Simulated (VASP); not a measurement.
The system is PbO2, a slab with vacuum.

```xyz
3
Lattice="3.3690 0.0000 0.0000 -1.6845 2.9176 0.0000 0.0000 0.0000 28.7888" Properties=species:S:1:pos:R:3 pbc="T T T"
Pb    0.0000    0.0000    9.0000
O     0.0000    1.9451   10.0401
O     1.6845    0.9725    7.9599
```

Base run:

```yaml
Program: VASP 6.6.1
Functional: r2SCAN
Potentials_or_basis: VASP PAW PBE potentials, release 64 (Pb_d, O)
Cutoff: 520 eV
k_mesh: 12 × 12 × 1
Occupations: gaussian, width 0.01 eV
Spin: no spin polarisation
```

Its results: band gap on the k mesh 1.70 eV (least direct gap 1.98 eV); largest force 0.083 eV/Å.

Q: The run is repeated on the same cell with these changes: functional from r2SCAN to PBE; further incar settings from ALGO = Normal; EDIFF = 1e-06; NBANDS = 20 to ALGO = Normal; EDIFF = 1e-07; NBANDS = 20. What comes out?

A: Band gap on the k mesh 1.41 eV (least direct gap 1.74 eV); largest force 0.482 eV/Å.

Caveats: spin-orbit coupling is left out, which moves the levels of the heavy elements; the PAW data sets were made with another functional, which shifts forces and pressure a little (at least some runs).

A k mesh can miss the band edges.

Wall times with 3 atoms in the input: PBE single point, 1.7 min; r2SCAN single point, 6.7 min. They ran on one MPI rank of AMD EPYC 9R45 (Zen 5). Launch command: `mpirun -np 1 vasp_std > vasp.out`. The times give a sense of scale, and aren't a controlled comparison. The hosts were shared with other jobs, which can slow a run.
